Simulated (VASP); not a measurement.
Here is a VASP 6.6.1 calculation.

File INCAR:

```
SYSTEM = ReP
PREC     = Accurate       ! precision mode
ENCUT    = 520            ! plane-wave cutoff, eV
EDIFF    = 1E-6           ! SCF threshold, eV
ISMEAR   = 0              ! smearing method
SIGMA    = 0.05           ! smearing width, eV
LREAL    = .False.        ! projectors in reciprocal space
LASPH    = .True.         ! aspherical terms in the spheres
NELM     = 100            ! most SCF steps
ALGO     = Normal         ! electronic algorithm
ISIF     = 2              ! what is computed and relaxed
LWAVE    = .False.        ! write WAVECAR
LCHARG   = .True.         ! write CHGCAR
GGA      = PS             ! functional
LELF     = .True.         ! ELF
LVHAR    = .True.       
NBANDS   = 13             ! bands
```

Contents of KPOINTS:

```
regular mesh
0
Gamma
  12 12 12
  0 0 0
```

File POSCAR:

```
ReP
1.0
    0.0000000000      2.4340979260      2.4340979260
    2.4340979260      0.0000000000      2.4340979260
    2.4340979260      2.4340979260      0.0000000000
Re P
1 1
Direct
    0.5000000000      0.5000000000      0.5000000000
    0.0164331926      0.0164331926     -0.0164331926
```

Potentials or basis: VASP PAW PBE potentials, release 64 (Re, P).

Command:

```sh
$ cat potpaw_PBE.64/Re/POTCAR potpaw_PBE.64/P/POTCAR > POTCAR
$ mpirun -np 1 vasp_std > vasp.out
```

Task: Predict the largest force.

Result: 0.108 eV/Å.

Task: Predict the band gap on the k mesh.

Result: Zero (bands 6 and 7 overlap by 0.80 eV).

Forces on the atoms (eV/Å):
```
Re   0.000  0.000  0.108
P    0.000  0.000 -0.108
```

Caveat: the cell differs from its parent crystal (atom 2 (P) moved 0.08 Å along z); the PAW data sets were made with another functional, which shifts forces and pressure a little; spin-orbit coupling is left out, which moves the levels of the heavy elements.

Time and hardware: the PBEsol single point behind this (2 atoms in its input) took 89 s of wall time on one MPI rank of Intel Xeon Platinum 8259CL (Skylake/Cascade Lake). The host was shared, so the time is rough.
